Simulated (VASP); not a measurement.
Set up this calculation in VASP 6.6.1, as the native input.

| Property | Result |
| --- | --- |
| Task | single point |
| Functional | LDA |
| Potentials or basis | VASP PAW LDA potentials, release 64 (O, Te, Sr_sv) |
| Cutoff | 600 eV |
| k mesh | 4 × 4 × 4 |
| Occupations | gaussian, width 0.01 eV |
| Spin | no spin polarisation |
| Dipole correction | no |
| Further INCAR settings | ALGO = Normal; EDIFF = 1e-06; NBANDS = 24 |

The structure of Sr2TeO lies in POSCAR:

```
Sr2TeO
1.0
    2.0688328755      1.1944412176      7.0354504340
   -2.0688328755      1.1944412176      7.0354504340
    0.0000000000     -2.3888824352      7.0354504340
O Te Sr
1 1 2
Direct
    1.0000000000      0.0000000000      0.0000000000
    0.5000000000      0.5000000000      0.5000000000
    0.2681616537      0.2681616537      0.2681616537
    0.7318383463      0.7318383463      0.7318383463
```

One way to write it, as run:

INCAR

```
SYSTEM = Sr2TeO
PREC = Accurate ; ENCUT = 600
EDIFF = 1E-6 ; ISMEAR = 0
SIGMA = 0.01 ; LREAL = .False.
LASPH = .True. ; NELM = 120
ALGO = Normal ; ISIF = 2
LWAVE = .False. ; LCHARG = .False.
NBANDS = 24 ; GGA_COMPAT = .False.
```

KPOINTS

```
Automatic mesh
0
Gamma
  4 4 4
  0 0 0
```

Potentials or basis: VASP PAW LDA potentials, release 64 (O, Te, Sr_sv).

Launch:

```sh
$ cat potpaw_LDA.64/O/POTCAR potpaw_LDA.64/Te/POTCAR potpaw_LDA.64/Sr_sv/POTCAR > POTCAR
$ mpirun -np 1 vasp_std > vasp.out
```

It gave:

```yaml
Pressure: -3.4 GPa
Largest_force: 0.054 eV/Å
Band_gap_on_the_k_mesh: 0.89 eV (least direct gap 0.94 eV)
```

Caveat: the k points lie up to 0.44 Å⁻¹ apart; spin-orbit coupling is left out, which moves the levels of the heavy elements.

It took 78 s on 1 thread of Intel Xeon 8481C (shared host), peak memory 0.36 GiB.
